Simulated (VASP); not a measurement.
A run of VASP 6.6.1:

The input INCAR:

```
ALGO = Normal
EDIFF = 1E-6
ENCUT = 600
GGA = PS
GGA_COMPAT = F
ISIF = 2
ISMEAR = 0
LASPH = T
LCHARG = T
LELF = T
LREAL = F
LVHAR = T
LWAVE = F
NBANDS = 22
NELM = 120
PREC = Accurate
SIGMA = 0.0114
```

File KPOINTS:

```
k-points
0
Gamma
  8 8 8
```

POSCAR

```
BN2
1.0
    0.0000000000      2.9146980000      2.9146980000
    2.9146980000      0.0000000000      2.9146980000
    2.9146980000      2.9146980000      0.0000000000
B N
2 4
Direct
    0.0000000000      0.0000000000      0.0000000000
    0.2500000000      0.2500000000      0.2500000000
    0.6250000000      0.6250000000      0.6250000000
    0.1250000000      0.6250000000      0.6250000000
    0.6250000000      0.6250000000      0.1250000000
    0.6250000000      0.1250000000      0.6250000000
```

Potentials or basis: VASP PAW PBE potentials, release 64 (B, N).

Command:

```sh
$ cat potpaw_PBE.64/B/POTCAR potpaw_PBE.64/N/POTCAR > POTCAR
$ mpirun -np 1 vasp_std > vasp.out
```

Hardware: 1 thread of Intel Xeon 8481C, with other jobs on the host.

**Question.** Estimate the wall time of this run.

**Answer.** Wall time 75 s on 1 thread of Intel Xeon 8481C (shared host), peak memory 0.2 GiB. Counts: scf iterations 12, k points 29.
